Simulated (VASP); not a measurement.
Wanted: the native input for a VASP 6.6.1 run.

* Task: single point
* Functional: PBE
* Potentials or basis: VASP PAW PBE potentials, release 64 (Al)
* Cutoff: 520 eV
* k mesh: 3 × 3 × 3
* Occupations: gaussian, width 0.05 eV
* Spin: no spin polarisation
* Dipole correction: no
* Further INCAR settings: LREAL = Auto; ALGO = Normal; EDIFF = 1e-06; NBANDS = 68

The structure of Al (a cell with a defect) lies in POSCAR:

```
Al
1.0
    8.1000000000      0.0000000000      0.0000000000
    0.0000000000      8.1000000000      0.0000000000
    0.0000000000      0.0000000000      8.1000000000
Al
31
Direct
    0.4965293827      0.0052338272      0.0000074074
    0.7443765432      0.2539439506      0.0000071605
    0.7509574074     -0.0005780247      0.2506453086
    0.0013080247      0.0018616049      0.0000059259
    0.4175992593      0.4181845679      0.0000159259
    0.7487966667      0.7493470370      0.0000064198
    0.2488158025      0.0025709877      0.2467953086
    0.5032564198      0.2434833333      0.2651708642
    0.7456585185      0.5016434568      0.2459803704
    0.5008264198     -0.0080871605      0.5000049383
    0.7557158025      0.2503102469      0.4999995062
    0.7509622222     -0.0005807407      0.7493669136
    0.0046986420      0.4970725926      0.0000080247
    0.2533895062      0.7449406173      0.0000088889
    0.0020256790      0.2493630864      0.2467958025
    0.2429203704      0.5038265432      0.2651960494
    0.5010945679      0.7462049383      0.2459871605
   -0.0000932099      0.0004611111      0.5000072840
    0.2474809877      0.2480376543      0.5000097531
    0.5015188889      0.5020612346      0.5000108642
    0.7500414815      0.7505972840      0.5000064198
    0.2488140741      0.0025814815      0.7532245679
    0.5032766667      0.2434738272      0.7348362963
    0.7456576543      0.5016459259      0.7540346914
   -0.0011374074      0.7515120988      0.2506458025
   -0.0086496296      0.5013782716      0.5000082716
    0.2497603704      0.7562806173      0.5000154321
    0.0020183951      0.2493645679      0.7532181481
    0.2429261728      0.5038214815      0.7348250617
    0.5010920988      0.7462071605      0.7540316049
   -0.0011309877      0.7515120988      0.7493716049
```

The input as run:

INCAR

```
ALGO     = Normal         # electronic algorithm
EDIFF    = 1E-6           # SCF threshold, eV
ENCUT    = 520            # plane-wave cutoff, eV
GGA      = PE             # functional
ISIF     = 2              # what is computed and relaxed
ISMEAR   = 0              # smearing method
LASPH    = T              # aspherical terms in the spheres
LCHARG   = T              # write CHGCAR
LELF     = T              # ELF
LREAL    = Auto         
LVHAR    = T            
LWAVE    = F              # write WAVECAR
NBANDS   = 68             # bands
NELM     = 100            # most SCF steps
PREC     = Accurate       # precision mode
SIGMA    = 0.05           # smearing width, eV
```

KPOINTS

```
k-points
0
Gamma
  3 3 3
```

Potentials or basis: VASP PAW PBE potentials, release 64 (Al).

Launch:

```bash
$ cat potpaw_PBE.64/Al/POTCAR > POTCAR
$ mpirun -np 1 vasp_std > vasp.out
```

It gave:

The pressure is -0.8 GPa and the largest force is 0.637 eV/Å.

Run time: 6.7 min on 1 thread of Intel(R) Xeon(R) 6975P-C (Granite Rapids), with other jobs on the host, peak memory 0.62 GiB.
